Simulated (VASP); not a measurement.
# MnS (P6_3mc) in VASP: single point with PBE

Aim: the single point of MnS with PBE.

All numbers are computed with VASP 6.6.1; they aren't measurements. Logs are shortened: lines on timing, memory, paths and dates and some standing lists are left out, and cuts for length are marked.

**1. The cell of the first run**

The structure is hexagonal, space group P6_3mc (No. 186). Conventional cell: a = 3.976 Å, b = 3.976 Å, c = 6.432 Å, α = 90.00°, β = 90.00°, γ = 120.00°. Within 3.2 Å of Mn (site symmetry 3m) lie 4 S at 2.41 to 2.48 Å. S (site symmetry 3m) has 4 Mn at 2.41 to 2.48 Å within 3.2 Å.

**2. Single point, PBE, collinear spin, ferromagnetic start**

INCAR

```
PREC = Accurate ; ENCUT = 520
EDIFF = 1E-6 ; ISMEAR = 0
SIGMA = 0.05 ; LREAL = False
LASPH = True ; NELM = 150
ALGO = Normal ; ISIF = 2
LWAVE = False ; LCHARG = True
ISPIN = 2 ; MAGMOM = 4 4 0 0
LORBIT = 11 ; LMAXMIX = 4
GGA = PE ; LELF = True
LVHAR = True ; NBANDS = 31
```

KPOINTS

```
regular mesh
0
Gamma
  12 12 6
```

POSCAR

```
MnS
1.0
    3.9760000000      0.0000000000      0.0000000000
   -1.9880000000      3.4433170100      0.0000000000
    0.0000000000      0.0000000000      6.4320000000
Mn S
2 2
Direct
    0.3333333300      0.6666666700      0.0000000000
    0.6666666700      0.3333333300      0.5000000000
    0.3333333300      0.6666666700      0.3850000000
    0.6666666700      0.3333333300      0.8850000000
```

Potentials or basis: VASP PAW PBE potentials, release 64 (Mn_pv, S).

On the command line:

```console
$ cat potpaw_PBE.64/Mn_pv/POTCAR potpaw_PBE.64/S/POTCAR > POTCAR
$ mpirun -np 1 vasp_std > vasp.out
```

OUTCAR:

```text
PREC = Accurate
   ENCUT = 520
   EDIFF = 1E-6
   ISMEAR = 0
   LREAL = False
   LASPH = True
   NELM = 150
   ISIF = 2
   ISPIN = 2
   LORBIT = 11
   GGA = PE

 ion  position               nearest neighbor table
   1  0.333  0.667  0.000-   4 2.41   4 2.41   4 2.41   3 2.48
   2  0.667  0.333  0.500-   3 2.41   3 2.41   3 2.41   4 2.48
   3  0.333  0.667  0.385-   2 2.41   2 2.41   2 2.41   1 2.48
   4  0.667  0.333  0.885-   1 2.41   1 2.41   1 2.41   2 2.48

  LATTYP: Found a hexagonal cell.
 ALAT       =     3.9760000000
 C/A-ratio  =     1.6177062374

  Lattice vectors:

 A1 = (   3.9760000000,   0.0000000000,   0.0000000000)
 A2 = (  -1.9880000000,   3.4433170100,   0.0000000000)
 A3 = (   0.0000000000,   0.0000000000,   6.4320000000)

Analysis of symmetry for initial positions (statically):
=====================================================================
 Subroutine PRICEL returns:
 Original cell was already a primitive cell.

 Routine SETGRP: Setting up the symmetry group for a
 hexagonal supercell.

 Subroutine GETGRP returns: Found 12 space group operations
 (whereof  6 operations were pure point group operations)
 out of a pool of 24 trial point group operations.

The static configuration has the point symmetry C_3v.
 The point group associated with its full space group is C_6v.

Analysis of symmetry for dynamics (positions and initial velocities):
=====================================================================
 Subroutine PRICEL returns:
 Original cell was already a primitive cell.

 Routine SETGRP: Setting up the symmetry group for a
 hexagonal supercell.

 Subroutine GETGRP returns: Found 12 space group operations
 (whereof  6 operations were pure point group operations)
 out of a pool of 24 trial point group operations.

The dynamic configuration has the point symmetry C_3v.
 The point group associated with its full space group is C_6v.

Analysis of structural, dynamic, and magnetic symmetry:
=====================================================================
 Subroutine PRICEL returns:
 Original cell was already a primitive cell.

 Routine SETGRP: Setting up the symmetry group for a
 hexagonal supercell.

 Subroutine GETGRP returns: Found 12 space group operations
 (whereof  6 operations were pure point group operations)
 out of a pool of 24 trial point group operations.

The overall configuration has the point symmetry C_3v.
 The point group associated with its full space group is C_6v.

 Subroutine INISYM returns: Found 12 space group operations
 (whereof  6 operations are pure point group operations),
 and found     1 'primitive' translations

----------------------------------------------------------------------------------------

                                     Primitive cell

  volume of cell :      88.0581

  direct lattice vectors                    reciprocal lattice vectors
     3.976000000  0.000000000  0.000000000     0.251509054  0.145208820  0.000000000
    -1.988000000  3.443317010  0.000000000     0.000000000  0.290417640  0.000000000
     0.000000000  0.000000000  6.432000000     0.000000000  0.000000000  0.155472637

  length of vectors
     3.976000000  3.976000004  6.432000000     0.290417640  0.290417640  0.155472637

  position of ions in fractional coordinates (direct lattice)
     0.333333330  0.666666670  0.000000000
     0.666666670  0.333333330  0.500000000
     0.333333330  0.666666670  0.385000000
     0.666666670  0.333333330  0.885000000

  ion indices of the primitive-cell ions
   primitive index   ion index
                 1           1
                 2           2
                 3           3
                 4           4

----------------------------------------------------------------------------------------

 KPOINTS: regular mesh

Automatic generation of k-mesh.
 Grid dimensions read from file:
 generate k-points for:   12   12    6

 Generating k-lattice:

  Cartesian coordinates                     Fractional coordinates (reciprocal lattice)
     0.020959088  0.012100735  0.000000000     0.083333333 -0.000000000  0.000000000
     0.000000000  0.024201470  0.000000000     0.000000000  0.083333333  0.000000000
     0.000000000  0.000000000  0.025912106     0.000000000  0.000000000  0.166666667

  Length of vectors
     0.024201470  0.024201470  0.025912106

  Shift w.r.t. Gamma in fractional coordinates (k-lattice)
     0.000000000  0.000000000  0.000000000

 Subroutine IBZKPT returns following result:
 ===========================================

 Found     76 irreducible k-points:

 Following reciprocal coordinates:
            Coordinates               Weight
  0.000000  0.000000  0.000000      1.000000
  0.083333 -0.000000  0.000000      6.000000
  0.166667 -0.000000  0.000000      6.000000
  0.250000 -0.000000  0.000000      6.000000
  0.333333 -0.000000  0.000000      6.000000
  0.416667 -0.000000  0.000000      6.000000
[... 16 lines left out ...]
  0.250000 -0.000000  0.166667     12.000000
  0.333333 -0.000000  0.166667     12.000000
 [... further k-points ...]
   k-points           NKPTS =     76   k-points in BZ     NKDIM =     76   number of bands    NBANDS=     31
   number of dos      NEDOS =    301   number of ions     NIONS =      4
   total plane-waves  NPLWV =  43200
   dimension x,y,z NGX =    30 NGY =   30 NGZ =   48
   dimension x,y,z NGXF=    60 NGYF=   60 NGZF=   96
   ions per type =               2   2
   NGX,Y,Z   is equivalent  to a cutoff of  12.54, 12.54, 12.41 a.u.
   NGXF,Y,Z  is equivalent  to a cutoff of  25.09, 25.09, 24.81 a.u.
 SYSTEM =  unknown system
   PREC   = accura    normal or accurate (medium, high low for compatibility)
   ISTART =      0    job   : 0-new  1-cont  2-samecut
   ICHARG =      2    charge: 1-file 2-atom 10-const
   ISPIN  =      2    spin polarized calculation?
   LNONCOLLINEAR =      F non collinear calculations
   LSORBIT =      F    spin-orbit coupling
   LASPH  =      T    aspherical Exc in radial PAW
   ENCUT  =  520.0 eV  38.22 Ry    6.18 a.u.   7.39  7.39 11.96*2*pi/ulx,y,z
   NELM   =    150;   NELMIN=  2; NELMDL= -5     # of ELM steps
   EDIFF  = 0.1E-05   stopping-criterion for ELM
   LREAL  =      F    real-space projection
   EDIFFG = 0.1E-04   stopping-criterion for IOM
   NSW    =      0    number of steps for IOM
   IBRION =     -1    ionic relax: 0-MD 1-quasi-New 2-CG
   NFREE  =      0    steps in history (QN), initial steepest desc. (CG)
   ISIF   =      2    stress and relaxation
   ISYM   =      2    0-nonsym 1-usesym 2-fastsym
   POTIM  = 0.5000    time-step for ionic-motion
   TEBEG  =    0.0;   TEEND  =   0.0 temperature during run
   PSTRESS=    0.0 pullay stress
   NELECT =      38.0000    total number of electrons
   NUPDOWN=      -1.0000    fix difference up-down
   EMIN   =  10.00;   EMAX   =-10.00  energy-range for DOS
   EFERMI =   0.00;   METHOD = LEGACY
   ISMEAR =     0;   SIGMA  =   0.05  broadening in eV -4-tet -1-fermi 0-gaus
   EFERMI_NEDOS =   21; number of points for ismear=-14 and -15
   IALGO  =     38    algorithm
   IMIX   =      4    mixing-type and parameters
     AMIX     =   0.40;   BMIX     =  1.00
     AMIX_MAG =   1.60;   BMIX_MAG =  1.00
  volume/ion in A,a.u.               =      22.01       148.56
  Fermi-wavevector in a.u.,A,eV,Ry     =   1.237123  2.337824 20.823354  1.530473
  Thomas-Fermi vector in A             =   2.371703
   LORBIT       =     11    0 simple, 1 ext, 2 COOP (PROOUT), +10 PAW based schemes
   GGA     = PE    functional components
   LHFCALC =     F    Hartree Fock is set to
   AEXX    =    0.0000 exact exchange contribution
   IVDW    =     0    specifies the selected vdW correction
   LEPSILON=     F    determine dielectric tensor
   LRPA    =     F    only Hartree local field effects (RPA)
 spin polarized calculation
 Gauss-broadening in eV      SIGMA  =   0.05
  energy-cutoff  :      520.00
  volume of cell :       88.06
 maximum number of plane-waves:      2418
 NGX is ok and might be reduce to    30

 number of electron      37.9999996 magnetization      10.1136174

 number of electron      37.9999996 magnetization       9.9529599

 Free energy of the ion-electron system (eV)
  ---------------------------------------------------
  ext. energy  EPLUGINS =         0.00000000
  ---------------------------------------------------
  free energy    TOTEN  =       -28.17971886 eV

  energy without entropy =      -28.17867147  energy(sigma->0) =      -28.17919517

 E-fermi :   4.5916     XC(G=0):  -9.2855

 val. band max:        4.5869670327   @ k =   0.3333   0.0833   0.0000
 cond. band min:       4.6081502177   @ k =   0.0833  -0.0000   0.1667
 fundamental gap:      0.0211831850
 Fermi energy:         4.5916148656

 spin component 1

 k-point     1 :       0.0000    0.0000    0.0000
  band No.  band energies     occupation
      1     -46.2849      1.00000
      2     -46.2817      1.00000
      3     -46.2757      1.00000
      4     -46.2757      1.00000
      5     -46.2752      1.00000
      6     -46.2752      1.00000
[... 805 lines left out ...]
     30      11.5329      0.00000
     31      12.0397      0.00000

 [... further k-points ...]

 spin component 2

 k-point     1 :       0.0000    0.0000    0.0000
  band No.  band energies     occupation
      1     -41.6570      1.00000
      2     -41.6566      1.00000
      3     -41.6566      1.00000
      4     -41.6559      1.00000
      5     -41.6558      1.00000
      6     -41.6524      1.00000
[... 805 lines left out ...]
     30      12.4813      0.00000
     31      13.0136      0.00000

 [... further k-points ...]

------------------------ aborting loop because EDIFF is reached ----------------------------------------

  FORCE on cell =-STRESS in cart. coord.  units (eV):
  Direction    XX          YY          ZZ          XY          YZ          ZX
  --------------------------------------------------------------------------------------
  -------------------------------------------------------------------------------------
  Total        1.1268779      1.1268779      0.0964078      0.0000000     -0.0000000      0.0000000
  in kB       20.5030295     20.5030295      1.7540965      0.0000000     -0.0000000      0.0000000
  external PRESSURE =      14.2533852 kB  Pullay stress =       0.0000000 kB

 VOLUME and BASIS-vectors are now :
 -----------------------------------------------------------------------------
  energy-cutoff  :      520.00
  volume of cell :       88.06
      direct lattice vectors                 reciprocal lattice vectors
     3.976000000  0.000000000  0.000000000     0.251509054  0.145208820  0.000000000
    -1.988000000  3.443317010  0.000000000     0.000000000  0.290417640  0.000000000
     0.000000000  0.000000000  6.432000000     0.000000000  0.000000000  0.155472637

 POSITION                                       TOTAL-FORCE (eV/Angst)
 -----------------------------------------------------------------------------------
     -0.00000      2.29554      0.00000        -0.000000      0.000000      0.189159
      1.98800      1.14777      3.21600         0.000000     -0.000000      0.189159
     -0.00000      2.29554      2.47632        -0.000000      0.000000     -0.189159
      1.98800      1.14777      5.69232         0.000000     -0.000000     -0.189159
 -----------------------------------------------------------------------------------
    total drift:                               -0.000020      0.000011      0.000268

  FREE ENERGIE OF THE ION-ELECTRON SYSTEM (eV)
  ---------------------------------------------------
  free  energy   TOTEN  =       -28.1797188591 eV

  energy  without entropy=      -28.1786714740  energy(sigma->0) =      -28.17919517

 total charge

# of ion       s       p       d       tot
------------------------------------------
    1        0.260   6.211   4.900  11.371
    2        0.260   6.211   4.900  11.371
    3        1.314   2.454   0.000   3.768
    4        1.314   2.454   0.000   3.768
--------------------------------------------------
tot          3.148  17.329   9.800  30.277

 magnetization (x)

# of ion       s       p       d       tot
------------------------------------------
    1        0.049   0.067   4.243   4.359
    2        0.049   0.067   4.243   4.359
    3        0.012   0.087   0.000   0.099
    4        0.012   0.087   0.000   0.099
--------------------------------------------------
tot          0.122   0.309   8.486   8.917
```

It took 8.6 min on 1 thread of Intel Xeon 8259CL, shared host; peak memory 0.43 GiB.

Results:

```yaml
Free_energy: -28.1797 eV
Pressure: 1.4 GPa
Largest_force: 0.189 eV/Å
Net_moment: 9.95 μB per cell
Site_moments: Mn +4.36; S +0.10 μB
Valence_electrons_inside_the_program's_atomic_spheres: Mn 11.37; S 3.77
```

Forces in eV/Å, atoms in the order of the input:
```
Mn   0.000  0.000  0.189
Mn   0.000  0.000  0.189
S    0.000  0.000 -0.189
S    0.000  0.000 -0.189
```

Levels at points of the mesh, in eV from the Fermi level:
Spin up:
| k point | band 22 | band 23 | band 24 | band 25 | band 26 | band 27 |
| --- | --- | --- | --- | --- | --- | --- |
| (0.00, 0.00, 0.00) | -0.08 | 0.16 | 0.16 | 0.97 | 2.55 | 5.64 |
| (0.50, 0.00, 0.00) | -2.25 | -1.27 | -0.98 | 3.39 | 3.54 | 4.23 |
| (0.00, 0.00, 0.50) | -0.33 | -0.33 | -0.33 | 2.55 | 2.55 | 5.47 |
| (0.50, 0.00, 0.50) | -1.60 | -1.45 | -1.45 | 2.99 | 2.99 | 4.87 |
Spin down:
| k point | band 12 | band 13 | band 14 | band 15 | band 16 | band 17 |
| --- | --- | --- | --- | --- | --- | --- |
| (0.00, 0.00, 0.00) | -3.40 | -3.40 | -3.19 | 0.52 | 0.52 | 0.96 |
| (0.50, 0.00, 0.00) | -3.49 | -3.39 | -3.28 | 0.03 | 0.38 | 0.63 |
| (0.00, 0.00, 0.50) | -3.42 | -3.42 | -3.42 | 0.81 | 0.81 | 0.81 |
| (0.50, 0.00, 0.50) | -3.39 | -3.39 | -3.39 | 0.52 | 0.52 | 0.87 |

Caveat: semilocal functionals often make such compounds metallic where correlation or magnetic order opens a gap, which also shifts bond lengths; the run started ferromagnetic, and an antiferromagnetic order may lie lower in energy.
